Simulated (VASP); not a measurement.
# Si in VASP: notebook

The runs below take Si through single point, with PBE.

Everything below comes from runs of VASP 6.6.1. Logs are shortened: lines on timing, memory, paths and dates and some standing lists are left out, and cuts for length are marked.

## 1. The cell of the first run

The cell holds a slab with vacuum, 17 atoms: a = 7.735 Å, b = 7.735 Å, c = 19.612 Å, α = 90.00°, β = 90.00°, γ = 90.00°.

## 2. Single point, PBE, collinear spin

INCAR

```
SYSTEM = Si
  ALGO = Normal
  DIPOL = 0.5 0.5 0.321
  EDIFF = 1E-6
  ENCUT = 520
  GGA = PE
  IDIPOL = 3
  ISIF = 2
  ISMEAR = 0
  ISPIN = 2
  KPAR = 4
  LASPH = .TRUE.
  LCHARG = .FALSE.
  LDIPOL = .TRUE.
  LORBIT = 11
  LREAL = Auto
  LWAVE = .FALSE.
  MAGMOM = 0 0 0 0 0 0 0 0 0 0 0 0 0 0 0 0 2
  NBANDS = 52
  NELM = 150
  PREC = Accurate
  SIGMA = 0.05
```

KPOINTS

```
k-points
0
G
  4 4 1
  0 0 0
```

POSCAR

```
Si
1.0
    7.7350714452      0.0000000000      0.0000000000
    0.0000000000      7.7350714452      0.0000000000
    0.0000000000      0.0000000000     19.6115149587
Si
17
Direct
    0.0000000000      0.2500000000      0.2039618055
    0.0000000000      0.7500000000      0.2039618055
    0.5000000000      0.2500000000      0.2039618055
    0.5000000000      0.7500000000      0.2039618055
    0.0000000000      0.0000000000      0.2736851477
    0.0000000000      0.5000000000      0.2736851477
    0.5000000000      0.0000000000      0.2736851477
    0.5000000000      0.5000000000      0.2736851477
    0.2500000000      0.0000000000      0.3452315372
    0.2500000000      0.5000000000      0.3452315372
    0.7500000000      0.0000000000      0.3452315372
    0.7500000000      0.5000000000      0.3452315372
    0.2500000000      0.2500000000      0.4136098091
    0.2500000000      0.7500000000      0.4136098091
    0.7500000000      0.2500000000      0.4136098091
    0.7500000000      0.7500000000      0.4136098091
    0.3750000000      0.3125000000      0.5128840582
```

Potentials or basis: VASP PAW PBE potentials, release 64 (Si).

Command:

```bash
$ cat potpaw_PBE.64/Si/POTCAR > POTCAR
$ mpirun -np 4 vasp_std > vasp.out
```

OUTCAR:

```text
SYSTEM = Si
   EDIFF = 1E-6
   ENCUT = 520
   GGA = PE
   ISIF = 2
   ISMEAR = 0
   ISPIN = 2
   LASPH = .TRUE.
   LORBIT = 11
   LREAL = Auto
   NELM = 150
   PREC = Accurate

 ion  position               nearest neighbor table
   1  0.000  0.250  0.204-   5 2.37   6 2.37
   2  0.000  0.750  0.204-   5 2.37   6 2.37
   3  0.500  0.250  0.204-   7 2.37   8 2.37
   4  0.500  0.750  0.204-   7 2.37   8 2.37
   5  0.000  0.000  0.274-   1 2.37   2 2.37   9 2.39  11 2.39
   6  0.000  0.500  0.274-   1 2.37   2 2.37  10 2.39  12 2.39
   7  0.500  0.000  0.274-   3 2.37   4 2.37   9 2.39  11 2.39
   8  0.500  0.500  0.274-   3 2.37   4 2.37  10 2.39  12 2.39
   9  0.250  0.000  0.345-  13 2.35  14 2.35   5 2.39   7 2.39
  10  0.250  0.500  0.345-  13 2.35  14 2.35   6 2.39   8 2.39
  11  0.750  0.000  0.345-  15 2.35  16 2.35   5 2.39   7 2.39
  12  0.750  0.500  0.345-  15 2.35  16 2.35   6 2.39   8 2.39
  13  0.250  0.250  0.414-  17 2.23  10 2.35   9 2.35
  14  0.250  0.750  0.414-   9 2.35  10 2.35
  15  0.750  0.250  0.414-  11 2.35  12 2.35
  16  0.750  0.750  0.414-  11 2.35  12 2.35
  17  0.375  0.312  0.513-  13 2.23

  LATTYP: Found a simple tetragonal cell.
 ALAT       =     7.7350714452
 C/A-ratio  =     2.5354019155

  Lattice vectors:

 A1 = (   7.7350714452,   0.0000000000,   0.0000000000)
 A2 = (   0.0000000000,   7.7350714452,   0.0000000000)
 A3 = (   0.0000000000,   0.0000000000,  19.6115149587)

Analysis of symmetry for initial positions (statically):
=====================================================================
 Subroutine PRICEL returns:
 Original cell was already a primitive cell.

 Routine SETGRP: Setting up the symmetry group for a
 simple tetragonal supercell.

 Subroutine GETGRP returns: Found  1 space group operations
 (whereof  1 operations were pure point group operations)
 out of a pool of 16 trial point group operations.

The static configuration has the point symmetry C_1 .

Analysis of symmetry for dynamics (positions and initial velocities):
=====================================================================
 Subroutine PRICEL returns:
 Original cell was already a primitive cell.

 Routine SETGRP: Setting up the symmetry group for a
 simple tetragonal supercell.

 Subroutine GETGRP returns: Found  1 space group operations
 (whereof  1 operations were pure point group operations)
 out of a pool of 16 trial point group operations.

The dynamic configuration has the point symmetry C_1 .

Analysis of structural, dynamic, and magnetic symmetry:
=====================================================================
 Subroutine PRICEL returns:
[... 177 lines left out ...]
 E-fermi :  -1.8846     XC(G=0):  -3.8027

 val. band max:       -1.8866432568   @ k =  -0.2500   0.2500   0.0000
 cond. band min:      -1.8801392550   @ k =   0.0000   0.5000   0.0000
 fundamental gap:      0.0065040018
 Fermi energy:        -1.8845770476

 spin component 1

 k-point     1 :       0.0000    0.0000    0.0000
  band No.  band energies     occupation
      1     -12.8002      1.00000
      2     -11.3916      1.00000
      3     -11.3556      1.00000
      4     -11.0565      1.00000
      5     -10.7971      1.00000
      6      -9.9644      1.00000
[... 479 lines left out ...]
     45       1.9557      0.00000
     46       1.9789      0.00000
 Fermi energy:        -1.8845770476

 spin component 2

 k-point     1 :       0.0000    0.0000    0.0000
  band No.  band energies     occupation
      1     -12.7872      1.00000
      2     -11.3811      1.00000
      3     -11.3453      1.00000
      4     -11.0417      1.00000
      5     -10.7786      1.00000
      6      -9.9474      1.00000
[... 479 lines left out ...]
     45       1.9768      0.00000
     46       1.9960      0.00000
 [bands above 46 left out]

------------------------ aborting loop because EDIFF is reached ----------------------------------------

 vacuum level on the upper side and lower side of the slab       (xc-potential included)        -0.265         0.144

  FORCE on cell =-STRESS in cart. coord.  units (eV):
  Direction    XX          YY          ZZ          XY          YZ          ZX
  --------------------------------------------------------------------------------------
  -------------------------------------------------------------------------------------
  Total      -12.6026106     -5.6595941     -1.2387632      0.6525065      0.4722698      1.3824261
  in kB      -17.2080357     -7.7278034     -1.6914497      0.8909547      0.6448534      1.8876119
  external PRESSURE =      -8.8757629 kB  Pullay stress =       0.0000000 kB

 VOLUME and BASIS-vectors are now :
 -----------------------------------------------------------------------------
  energy-cutoff  :      520.00
  volume of cell :     1173.38
      direct lattice vectors                 reciprocal lattice vectors
     7.735071445  0.000000000  0.000000000     0.129281288  0.000000000  0.000000000
     0.000000000  7.735071445  0.000000000     0.000000000  0.129281288  0.000000000
     0.000000000  0.000000000 19.611514959     0.000000000  0.000000000  0.050990451

 POSITION                                       TOTAL-FORCE (eV/Angst)
 -----------------------------------------------------------------------------------
      0.00000      1.93377      4.00000         0.077641      0.023279      0.296299
      0.00000      5.80130      4.00000         0.081311     -0.022250      0.099568
      3.86754      1.93377      4.00000        -0.126836     -0.003874      0.216347
      3.86754      5.80130      4.00000         0.023034     -0.000581      0.060557
      0.00000      0.00000      5.36738        -0.030301     -0.064722     -0.090585
      0.00000      3.86754      5.36738        -0.095912      0.015854     -0.186057
[... 9 lines left out ...]
      5.80130      5.80130      8.11151         0.007340     -0.013452      0.076734
      2.90065      2.41721     10.05843         0.611392      0.235879     -0.020966
 -----------------------------------------------------------------------------------
    total drift:                               -0.000036      0.000914      0.017756

  FREE ENERGIE OF THE ION-ELECTRON SYSTEM (eV)
  ---------------------------------------------------
  free  energy   TOTEN  =       -76.3338252209 eV

  energy  without entropy=      -76.3170158830  energy(sigma->0) =      -76.32542055

 vacuum level on the upper side and lower side of the slab         2.939         3.378

 total charge

# of ion       s       p       d       tot
------------------------------------------
    1        0.866   0.709   0.000   1.575
    2        0.863   0.715   0.000   1.578
    3        0.865   0.712   0.000   1.577
    4        0.866   0.712   0.000   1.578
    5        0.772   0.889   0.000   1.661
    6        0.774   0.888   0.000   1.662
[... 9 lines left out ...]
   16        0.860   0.722   0.000   1.582
   17        0.927   0.619   0.000   1.546
--------------------------------------------------
tot         13.941  13.604   0.000  27.545

 magnetization (x)

# of ion       s       p       d       tot
------------------------------------------
    1       -0.000   0.002   0.000   0.001
    2        0.002   0.016   0.000   0.018
    3       -0.000  -0.000   0.000  -0.000
    4        0.003   0.025   0.000   0.028
    5        0.000   0.002   0.000   0.002
    6       -0.000   0.003   0.000   0.003
[... 9 lines left out ...]
   16        0.002   0.013   0.000   0.015
   17        0.000   0.003   0.000   0.003
--------------------------------------------------
tot          0.009   0.105   0.000   0.114
```

OSZICAR:

```text
N       E                     dE             d eps       ncg     rms          rms(c)
DAV:   1     0.317338539250E+03    0.31734E+03   -0.20053E+04  2080   0.914E+02
DAV:   2    -0.407165298606E+02   -0.35806E+03   -0.34440E+03  2924   0.159E+02
DAV:   3    -0.768189121884E+02   -0.36102E+02   -0.35369E+02  2392   0.485E+01
[... 28 lines left out ...]
DAV:  32    -0.763338173467E+02   -0.59379E-05   -0.55535E-07  1744   0.202E-03    0.363E-04
DAV:  33    -0.763338206819E+02   -0.33352E-05   -0.25926E-07  1592   0.143E-03    0.249E-04
DAV:  34    -0.763338234432E+02   -0.27613E-05   -0.13109E-07  1496   0.118E-03    0.181E-04
DAV:  35    -0.763338248016E+02   -0.13583E-05   -0.81509E-08  1484   0.875E-04    0.958E-05
DAV:  36    -0.763338252209E+02   -0.41933E-06   -0.42586E-08  1488   0.608E-04
   1 F= -.76333825E+02 E0= -.76325421E+02  d E =-.168093E-01  mag=     0.3581
```

stdout:

```text
POSCAR found type information on POSCAR Si
 POSCAR found :  1 types and      17 ions
 scaLAPACK will be used
 LDA part: xc-table for (Slater+PW92), standard interpolation
 POSCAR, INCAR and KPOINTS ok, starting setup
 FFT: planning ... GRIDC
 FFT: planning ... GRID_SOFT
 FFT: planning ... GRID
 WAVECAR not read
 entering main loop
```

It took 13 min on 4 MPI ranks of Intel Xeon 6975P-C (Granite Rapids), shared host; peak memory 1.9 GiB.

What came out:

```yaml
Free_energy: -76.3338 eV
Largest_force: 0.656 eV/Å
Net_moment: 0.36 μB per cell
Site_moments: Si +0.00, +0.02, -0.00, +0.03, +0.01 (each value once) μB
Valence_electrons_inside_the_program's_atomic_spheres: Si 1.57, 1.58, 1.66, 1.65, 1.67, 1.68, 1.55 (each value once)
```

Forces on the atoms (eV/Å):
```
Si   0.078  0.023  0.296
Si   0.081 -0.022  0.100
Si  -0.127 -0.004  0.216
Si   0.023 -0.001  0.061
Si  -0.030 -0.065 -0.091
Si  -0.096  0.016 -0.186
Si   0.006  0.069 -0.145
Si   0.000 -0.069 -0.141
Si  -0.030 -0.206 -0.040
Si   0.015  0.321 -0.056
Si  -0.045 -0.182  0.039
Si  -0.006  0.164  0.017
Si  -0.018 -0.216 -0.578
Si   0.019 -0.158  0.180
Si  -0.489  0.107  0.274
Si   0.007 -0.013  0.077
Si   0.611  0.236 -0.021
```

## 3. Single point, PBE, collinear spin

INCAR

```
ALGO = Normal ; DIPOL = 0.5 0.5 0.319
EDIFF = 1E-7 ; ENCUT = 520
GGA = PE ; IDIPOL = 3
ISIF = 2 ; ISMEAR = 0
ISPIN = 2 ; KPAR = 4
LASPH = True ; LCHARG = False
LDIPOL = True ; LORBIT = 11
LREAL = Auto ; LWAVE = False
MAGMOM = 0 0 0 0 0 0 0 0 0 0 0 0 0 0 0 0 2 ; NBANDS = 52
NELM = 150 ; PREC = Accurate
SIGMA = 0.05
```

KPOINTS

```
k-points
0
Gamma
  4 4 1
```

Changes to POSCAR since step 2:

```diff
@@ -24,2 +24,2 @@
     0.7500000000      0.7500000000      0.4136098091
-    0.3750000000      0.3125000000      0.5128840582
+    0.3750000000      0.4375000000      0.4830540490
```

Potentials or basis: VASP PAW PBE potentials, release 64 (Si).

Command:

```bash
$ cat potpaw_PBE.64/Si/POTCAR > POTCAR
$ mpirun -np 4 vasp_std > vasp.out
```

OUTCAR:

```text
EDIFF = 1E-7
   ENCUT = 520
   GGA = PE
   ISIF = 2
   ISMEAR = 0
   ISPIN = 2
   LASPH = True
   LORBIT = 11
   LREAL = Auto
   NELM = 150
   PREC = Accurate

 ion  position               nearest neighbor table
   1  0.000  0.250  0.204-   5 2.37   6 2.37
   2  0.000  0.750  0.204-   5 2.37   6 2.37
   3  0.500  0.250  0.204-   7 2.37   8 2.37
   4  0.500  0.750  0.204-   7 2.37   8 2.37
   5  0.000  0.000  0.274-   1 2.37   2 2.37   9 2.39  11 2.39
   6  0.000  0.500  0.274-   1 2.37   2 2.37  10 2.39  12 2.39
   7  0.500  0.000  0.274-   3 2.37   4 2.37   9 2.39  11 2.39
   8  0.500  0.500  0.274-   3 2.37   4 2.37  10 2.39  12 2.39
   9  0.250  0.000  0.345-  13 2.35  14 2.35   5 2.39   7 2.39
  10  0.250  0.500  0.345-  13 2.35  14 2.35   6 2.39   8 2.39  17 2.91
  11  0.750  0.000  0.345-  15 2.35  16 2.35   5 2.39   7 2.39
  12  0.750  0.500  0.345-  15 2.35  16 2.35   6 2.39   8 2.39
  13  0.250  0.250  0.414-  17 2.21  10 2.35   9 2.35
  14  0.250  0.750  0.414-   9 2.35  10 2.35  17 2.94
  15  0.750  0.250  0.414-  11 2.35  12 2.35
  16  0.750  0.750  0.414-  11 2.35  12 2.35
  17  0.375  0.438  0.483-  13 2.21  10 2.91  14 2.94

  LATTYP: Found a simple tetragonal cell.
 ALAT       =     7.7350714452
 C/A-ratio  =     2.5354019155

[... 1221 lines left out ...]
  energy-cutoff  :      520.00
  volume of cell :     1173.38
      direct lattice vectors                 reciprocal lattice vectors
     7.735071445  0.000000000  0.000000000     0.129281288  0.000000000  0.000000000
     0.000000000  7.735071445  0.000000000     0.000000000  0.129281288  0.000000000
     0.000000000  0.000000000 19.611514959     0.000000000  0.000000000  0.050990451

 POSITION                                       TOTAL-FORCE (eV/Angst)
 -----------------------------------------------------------------------------------
      0.00000      1.93377      4.00000         0.034971      0.036551      0.244100
      0.00000      5.80130      4.00000         0.031640     -0.051949      0.123436
      3.86754      1.93377      4.00000        -0.165331      0.020667      0.248450
      3.86754      5.80130      4.00000         0.046920      0.004734      0.087018
      0.00000      0.00000      5.36738        -0.003548     -0.063184     -0.068197
      0.00000      3.86754      5.36738        -0.180391      0.000421     -0.282546
[... 9 lines left out ...]
      5.80130      5.80130      8.11151         0.061392     -0.050453      0.093949
      2.90065      3.38409      9.47342         0.553417      0.833258      0.011312
 -----------------------------------------------------------------------------------
    total drift:                               -0.000035     -0.000577      0.019540

  FREE ENERGIE OF THE ION-ELECTRON SYSTEM (eV)
  ---------------------------------------------------
  free  energy   TOTEN  =       -76.8501931739 eV

  energy  without entropy=      -76.8319000788  energy(sigma->0) =      -76.84104663

 vacuum level on the upper side and lower side of the slab         2.949         3.350

 total charge

# of ion       s       p       d       tot
------------------------------------------
    1        0.865   0.711   0.000   1.576
    2        0.863   0.715   0.000   1.578
    3        0.865   0.711   0.000   1.576
    4        0.864   0.713   0.000   1.577
    5        0.773   0.886   0.000   1.659
    6        0.778   0.880   0.000   1.659
[... 9 lines left out ...]
   16        0.862   0.720   0.000   1.582
   17        0.917   0.630   0.000   1.547
--------------------------------------------------
tot         13.940  13.596   0.000  27.535

 magnetization (x)

# of ion       s       p       d       tot
------------------------------------------
    1       -0.000   0.002   0.000   0.002
    2        0.002   0.020   0.000   0.022
    3        0.001   0.011   0.000   0.011
    4        0.002   0.019   0.000   0.021
    5       -0.000   0.001   0.000   0.001
    6       -0.000   0.003   0.000   0.003
[... 9 lines left out ...]
   16        0.002   0.014   0.000   0.016
   17        0.001   0.007   0.000   0.008
--------------------------------------------------
tot          0.012   0.122   0.000   0.134
```

stdout:

```text
POSCAR found type information on POSCAR Si
 POSCAR found :  1 types and      17 ions
 scaLAPACK will be used
 LDA part: xc-table for (Slater+PW92), standard interpolation
 POSCAR, INCAR and KPOINTS ok, starting setup
 FFT: planning ... GRIDC
 FFT: planning ... GRID_SOFT
 FFT: planning ... GRID
 WAVECAR not read
 entering main loop
```

Run time: 15 min. Hardware: 4 MPI ranks of Intel Xeon 6975P-C (Granite Rapids), shared host; peak memory 1.9 GiB.

What came out:

- Free energy: -76.8502 eV
- Largest force: 1.000 eV/Å
- Net moment: 0.41 μB per cell
- Site moments: Si +0.00, +0.02, +0.01 (each value once) μB
- Valence electrons inside the program's atomic spheres: Si 1.58, 1.66, 1.64, 1.67, 1.68, 1.55 (each value once)

Forces in eV/Å, atoms in the order of the input:
```
Si   0.035  0.037  0.244
Si   0.032 -0.052  0.123
Si  -0.165  0.021  0.248
Si   0.047  0.005  0.087
Si  -0.004 -0.063 -0.068
Si  -0.180  0.000 -0.283
Si   0.052  0.007 -0.121
Si   0.009  0.020 -0.226
Si   0.173 -0.061 -0.103
Si   0.279  0.359 -0.088
Si  -0.133 -0.148 -0.008
Si   0.010  0.088 -0.036
Si  -0.379 -0.588 -0.442
Si  -0.071 -0.690  0.385
Si  -0.319  0.283  0.181
Si   0.061 -0.050  0.094
Si   0.553  0.833  0.011
```
